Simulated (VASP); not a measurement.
# Ag (Fm-3m) in VASP: a series of runs

The runs below take Ag through single point, with LDA.

All numbers are computed with VASP 6.6.1; they aren't measurements. Logs are shortened: lines on timing, memory, paths and dates and some standing lists are left out, and cuts for length are marked.

### 1 The cell of the first run

The structure is cubic, space group Fm-3m (No. 225). Conventional cell: a = 4.002 Å, b = 4.002 Å, c = 4.002 Å, α = 90.00°, β = 90.00°, γ = 90.00°. Within 3.7 Å of Ag (site symmetry m-3m) lie 12 Ag at 2.83 Å.

### 2 Single point, LDA

Input file INCAR:

```
SYSTEM = Ag
PREC     = Accurate       ! precision mode
ENCUT    = 500            ! plane-wave cutoff, eV
EDIFF    = 1E-6           ! SCF threshold, eV
ISMEAR   = -1             ! smearing method
SIGMA    = 0.15           ! smearing width, eV
LREAL    = .False.        ! projectors in reciprocal space
LASPH    = .True.         ! aspherical terms in the spheres
NELM     = 120            ! most SCF steps
ALGO     = Normal         ! electronic algorithm
ISIF     = 2              ! what is computed and relaxed
LWAVE    = .False.        ! write WAVECAR
LCHARG   = .True.         ! write CHGCAR
GGA      = CA             ! functional
LELF     = .True.         ! ELF
LVHAR    = .True.       
NBANDS   = 12             ! bands
GGA_COMPAT= .False.
```

Input file KPOINTS:

```
regular mesh
0
Gamma
  16 16 16
  0 0 0
```

Input file POSCAR:

```
Ag
1.0
    0.0000000000      2.0010220258      2.0010220258
    2.0010220258      0.0000000000      2.0010220258
    2.0010220258      2.0010220258      0.0000000000
Ag
1
Direct
    0.0000000000      0.0000000000      0.0000000000
```

Potentials or basis: VASP PAW LDA potentials, release 64 (Ag).

The run is started by

```
$ cat potpaw_LDA.64/Ag/POTCAR > POTCAR
$ mpirun -np 1 vasp_std > vasp.out
```

OUTCAR:

```text
SYSTEM = Ag
   PREC = Accurate
   ENCUT = 500
   EDIFF = 1E-6
   ISMEAR = -1
   LREAL = .False.
   LASPH = .True.
   NELM = 120
   ISIF = 2
   GGA = CA

 ion  position               nearest neighbor table
   1  0.000  0.000  0.000-

  LATTYP: Found a face centered cubic cell.
 ALAT       =     4.0020440516

  Lattice vectors:

 A1 = (   0.0000000000,   2.0010220258,   2.0010220258)
 A2 = (   2.0010220258,   0.0000000000,   2.0010220258)
 A3 = (   2.0010220258,   2.0010220258,   0.0000000000)

Analysis of symmetry for initial positions (statically):
=====================================================================
 Subroutine PRICEL returns:
 Original cell was already a primitive cell.

 Routine SETGRP: Setting up the symmetry group for a
 face centered cubic supercell.

 Subroutine GETGRP returns: Found 48 space group operations
 (whereof 48 operations were pure point group operations)
 out of a pool of 48 trial point group operations.

The static configuration has the point symmetry O_h .

Analysis of symmetry for dynamics (positions and initial velocities):
=====================================================================
 Subroutine PRICEL returns:
 Original cell was already a primitive cell.

 Routine SETGRP: Setting up the symmetry group for a
 face centered cubic supercell.

 Subroutine GETGRP returns: Found 48 space group operations
 (whereof 48 operations were pure point group operations)
 out of a pool of 48 trial point group operations.

The dynamic configuration has the point symmetry O_h .

 Subroutine INISYM returns: Found 48 space group operations
 (whereof 48 operations are pure point group operations),
 and found     1 'primitive' translations

----------------------------------------------------------------------------------------

                                     Primitive cell

  volume of cell :      16.0245

  direct lattice vectors                    reciprocal lattice vectors
     0.000000000  2.001022026  2.001022026    -0.249872312  0.249872312  0.249872312
     2.001022026  0.000000000  2.001022026     0.249872312 -0.249872312  0.249872312
     2.001022026  2.001022026  0.000000000     0.249872312  0.249872312 -0.249872312

  length of vectors
     2.829872487  2.829872487  2.829872487     0.432791540  0.432791540  0.432791540

  position of ions in fractional coordinates (direct lattice)
     0.000000000  0.000000000  0.000000000

  ion indices of the primitive-cell ions
   primitive index   ion index
                 1           1

----------------------------------------------------------------------------------------

 KPOINTS: regular mesh

Automatic generation of k-mesh.
 Grid dimensions read from file:
 generate k-points for:   16   16   16

 Generating k-lattice:

  Cartesian coordinates                     Fractional coordinates (reciprocal lattice)
    -0.015617020  0.015617020  0.015617020     0.062500000  0.000000000  0.000000000
     0.015617020 -0.015617020  0.015617020     0.000000000  0.062500000  0.000000000
     0.015617020  0.015617020 -0.015617020     0.000000000  0.000000000  0.062500000

  Length of vectors
     0.027049471  0.027049471  0.027049471

  Shift w.r.t. Gamma in fractional coordinates (k-lattice)
     0.000000000  0.000000000  0.000000000

 Subroutine IBZKPT returns following result:
 ===========================================

 Found    145 irreducible k-points:

 Following reciprocal coordinates:
            Coordinates               Weight
  0.000000  0.000000  0.000000      1.000000
  0.062500  0.000000  0.000000      8.000000
  0.125000  0.000000  0.000000      8.000000
  0.187500  0.000000  0.000000      8.000000
  0.250000  0.000000  0.000000      8.000000
  0.312500  0.000000  0.000000      8.000000
[... 16 lines left out ...]
 -0.125000  0.062500  0.000000     24.000000
 -0.062500  0.062500  0.000000     12.000000
 [... further k-points ...]
   k-points           NKPTS =    145   k-points in BZ     NKDIM =    145   number of bands    NBANDS=     12
   number of dos      NEDOS =    301   number of ions     NIONS =      1
   total plane-waves  NPLWV =  13824
   dimension x,y,z NGX =    24 NGY =   24 NGZ =   24
   dimension x,y,z NGXF=    48 NGYF=   48 NGZF=   48
   ions per type =               1
   NGX,Y,Z   is equivalent  to a cutoff of  14.10, 14.10, 14.10 a.u.
   NGXF,Y,Z  is equivalent  to a cutoff of  28.20, 28.20, 28.20 a.u.
 SYSTEM =  Ag
   PREC   = accura    normal or accurate (medium, high low for compatibility)
   ISTART =      0    job   : 0-new  1-cont  2-samecut
   ICHARG =      2    charge: 1-file 2-atom 10-const
   ISPIN  =      1    spin polarized calculation?
   LNONCOLLINEAR =      F non collinear calculations
   LSORBIT =      F    spin-orbit coupling
   LASPH  =      T    aspherical Exc in radial PAW
   ENCUT  =  500.0 eV  36.75 Ry    6.06 a.u.   5.16  5.16  5.16*2*pi/ulx,y,z
   NELM   =    120;   NELMIN=  2; NELMDL= -5     # of ELM steps
   EDIFF  = 0.1E-05   stopping-criterion for ELM
   LREAL  =      F    real-space projection
   EDIFFG = 0.1E-04   stopping-criterion for IOM
   NSW    =      0    number of steps for IOM
   IBRION =     -1    ionic relax: 0-MD 1-quasi-New 2-CG
   NFREE  =      0    steps in history (QN), initial steepest desc. (CG)
   ISIF   =      2    stress and relaxation
   ISYM   =      2    0-nonsym 1-usesym 2-fastsym
   POTIM  = 0.5000    time-step for ionic-motion
   TEBEG  =    0.0;   TEEND  =   0.0 temperature during run
   PSTRESS=    0.0 pullay stress
   NELECT =      11.0000    total number of electrons
   NUPDOWN=      -1.0000    fix difference up-down
   EMIN   =  10.00;   EMAX   =-10.00  energy-range for DOS
   EFERMI =   0.00;   METHOD = LEGACY
   ISMEAR =    -1;   SIGMA  =   0.15  broadening in eV -4-tet -1-fermi 0-gaus
   EFERMI_NEDOS =   21; number of points for ismear=-14 and -15
   IALGO  =     38    algorithm
   IMIX   =      4    mixing-type and parameters
     AMIX     =   0.40;   BMIX     =  1.00
     AMIX_MAG =   1.60;   BMIX_MAG =  1.00
  volume/ion in A,a.u.               =      16.02       108.14
  Fermi-wavevector in a.u.,A,eV,Ry     =   1.444144  2.729037 28.375659  2.085552
  Thomas-Fermi vector in A             =   2.562472
   LORBIT       =      0    0 simple, 1 ext, 2 COOP (PROOUT), +10 PAW based schemes
   GGA     = CA    functional components
   LHFCALC =     F    Hartree Fock is set to
   AEXX    =    0.0000 exact exchange contribution
   IVDW    =     0    specifies the selected vdW correction
   LEPSILON=     F    determine dielectric tensor
   LRPA    =     F    only Hartree local field effects (RPA)
 non-spin polarized calculation
  energy-cutoff  :      500.00
  volume of cell :       16.02
 maximum number of plane-waves:       419
 NGX is ok and might be reduce to    24

 number of electron      11.0000002 magnetization

 Free energy of the ion-electron system (eV)
  ---------------------------------------------------
  ext. energy  EPLUGINS =         0.00000000
  ---------------------------------------------------
  free energy    TOTEN  =        -3.79228644 eV

  energy without entropy =       -3.77402874  energy(sigma->0) =       -3.78315759

 E-fermi :   9.0436     XC(G=0): -12.9522

 val. band max:        9.0219556032   @ k =   0.5000   0.3125   0.1250
 cond. band min:       9.2931036660   @ k =   0.5000   0.3750   0.1250
 fundamental gap:      0.2711480629
 Fermi energy:         9.0436077096

 k-point     1 :       0.0000    0.0000    0.0000
  band No.  band energies     occupation
      1       0.7545      2.00000
      2       4.0409      2.00000
      3       4.0409      2.00000
      4       4.0409      2.00000
      5       5.2171      2.00000
      6       5.2171      2.00000
      7      25.1868      0.00000
      8      29.0633      0.00000
      9      29.0633      0.00000
     10      29.0633      0.00000
     11      34.2414      0.00000
     12      35.6615      0.00000

 k-point     2 :       0.0625    0.0000    0.0000
  band No.  band energies     occupation
      1       0.8831      2.00000
      2       4.0082      2.00000
      3       4.0788      2.00000
      4       4.0788      2.00000
      5       5.2020      2.00000
      6       5.2020      2.00000
      7      25.2416      0.00000
      8      28.0620      0.00000
      9      29.1428      0.00000
     10      29.1428      0.00000
     11      34.3697      0.00000
     12      35.4500      0.00000

 k-point     3 :       0.1250    0.0000    0.0000
  band No.  band energies     occupation
      1       1.2503      2.00000
      2       3.9371      2.00000
      3       4.1731      2.00000
      4       4.1731      2.00000
      5       5.1764      2.00000
      6       5.1764      2.00000
      7      24.9499      0.00000
      8      26.4961      0.00000
      9      29.3406      0.00000
     10      29.3406      0.00000
     11      33.2643      0.00000
     12      34.7739      0.00000
[... 286 lines left out ...]
 k-point    23 :      -0.1250    0.0625    0.0000
  band No.  band energies     occupation
      1       1.5216      2.00000
      2       3.8524      2.00000
      3       4.2407      2.00000
      4       4.2679      2.00000
      5       5.0500      2.00000
      6       5.2981      2.00000
      7      24.5670      0.00000
      8      25.8957      0.00000
      9      28.4060      0.00000
     10      30.3717      0.00000
     11      32.0481      0.00000
     12      34.8327      0.00000

 k-point    24 :      -0.0625    0.0625    0.0000
  band No.  band energies     occupation
      1       1.0924      2.00000
      2       3.9418      2.00000
      3       4.1307      2.00000
      4       4.1621      2.00000
      5       5.1256      2.00000
      6       5.2393      2.00000
      7      25.2775      0.00000
      8      27.1092      0.00000
      9      28.5259      0.00000
     10      29.7024      0.00000
     11      33.4954      0.00000
     12      35.4113      0.00000

 [... further k-points ...]

------------------------ aborting loop because EDIFF is reached ----------------------------------------

  FORCE on cell =-STRESS in cart. coord.  units (eV):
  Direction    XX          YY          ZZ          XY          YZ          ZX
  --------------------------------------------------------------------------------------
  -------------------------------------------------------------------------------------
  Total        0.0159094      0.0159094      0.0159094     -0.0000000     -0.0000000     -0.0000000
  in kB        1.5906672      1.5906672      1.5906672     -0.0000000     -0.0000000     -0.0000000
  external PRESSURE =       1.5906672 kB  Pullay stress =       0.0000000 kB

 VOLUME and BASIS-vectors are now :
 -----------------------------------------------------------------------------
  energy-cutoff  :      500.00
  volume of cell :       16.02
      direct lattice vectors                 reciprocal lattice vectors
     0.000000000  2.001022026  2.001022026    -0.249872312  0.249872312  0.249872312
     2.001022026  0.000000000  2.001022026     0.249872312 -0.249872312  0.249872312
     2.001022026  2.001022026  0.000000000     0.249872312  0.249872312 -0.249872312

 POSITION                                       TOTAL-FORCE (eV/Angst)
 -----------------------------------------------------------------------------------
      0.00000      0.00000      0.00000         0.000000      0.000000      0.000000
 -----------------------------------------------------------------------------------
    total drift:                               -0.000000     -0.000000     -0.000000

  FREE ENERGIE OF THE ION-ELECTRON SYSTEM (eV)
  ---------------------------------------------------
  free  energy   TOTEN  =        -3.7922864354 eV

  energy  without entropy=       -3.7740287361  energy(sigma->0) =       -3.78315759
```

Run time: 21 s. Hardware: 1 thread of Intel Xeon 8481C, shared host; peak memory 0.15 GiB.

What came out:

```yaml
Free_energy: -3.7923 eV
Pressure: 0.2 GPa
Band_gap_on_the_k_mesh: zero (an odd number of electrons rules out a gap without spin polarisation)
```

### 3 Single point, LDA

This run uses another cell than the first one, of 16.11 Å³/atom.

Input file INCAR:

```
PREC     = Accurate       # precision mode
ENCUT    = 500            # plane-wave cutoff, eV
EDIFF    = 1E-6           # SCF threshold, eV
ISMEAR   = 0              # smearing method
SIGMA    = 0.1            # smearing width, eV
LREAL    = False          # projectors in reciprocal space
LASPH    = True           # aspherical terms in the spheres
NELM     = 120            # most SCF steps
ALGO     = Normal         # electronic algorithm
ISIF     = 2              # what is computed and relaxed
LWAVE    = False          # write WAVECAR
LCHARG   = False          # write CHGCAR
GGA      = CA             # functional
NBANDS   = 12             # bands
GGA_COMPAT= False
```

Input file KPOINTS:

```
regular mesh
0
Gamma
  8 8 8
```

Input file POSCAR:

```
Ag
1.0
    0.0000000000      2.0045748295      2.0045748295
    2.0045748295      0.0000000000      2.0045748295
    2.0045748295      2.0045748295      0.0000000000
Ag
1
Direct
    0.0000000000      0.0000000000      0.0000000000
```

Potentials or basis: VASP PAW LDA potentials, release 64 (Ag).

The run is started by

```
$ cat potpaw_LDA.64/Ag/POTCAR > POTCAR
$ mpirun -np 1 vasp_std > vasp.out
```

Wall time 6.1 s (1 thread of Intel Xeon (Emerald Rapids), shared host); peak memory 0.13 GiB.

The run converged. Its results:

| Item | Value |
| --- | --- |
| Free energy | -3.7487 eV |
| Pressure | 0.1 GPa |
| Band gap on the k mesh | zero (an odd number of electrons rules out a gap without spin polarisation) |

Levels at points of the mesh, in eV from the Fermi level:
```tsv
k point	band 2	band 3	band 4	band 5	band 6	band 7	band 8	band 9	band 10	band 11
(0.00, 0.00, 0.00)	-4.82	-4.82	-4.82	-3.66	-3.66	16.28	20.13	20.13	20.13	25.29
(0.50, 0.00, 0.00)	-4.85	-4.85	-2.77	-2.77	-0.44	4.06	15.54	18.46	18.46	23.86
(0.50, 0.50, 0.00)	-6.49	-2.80	-2.54	-2.54	1.64	7.33	11.00	11.00	18.10	18.18
```

The gap in the log of VASP goes by the Fermi energy; the results here count the filled bands.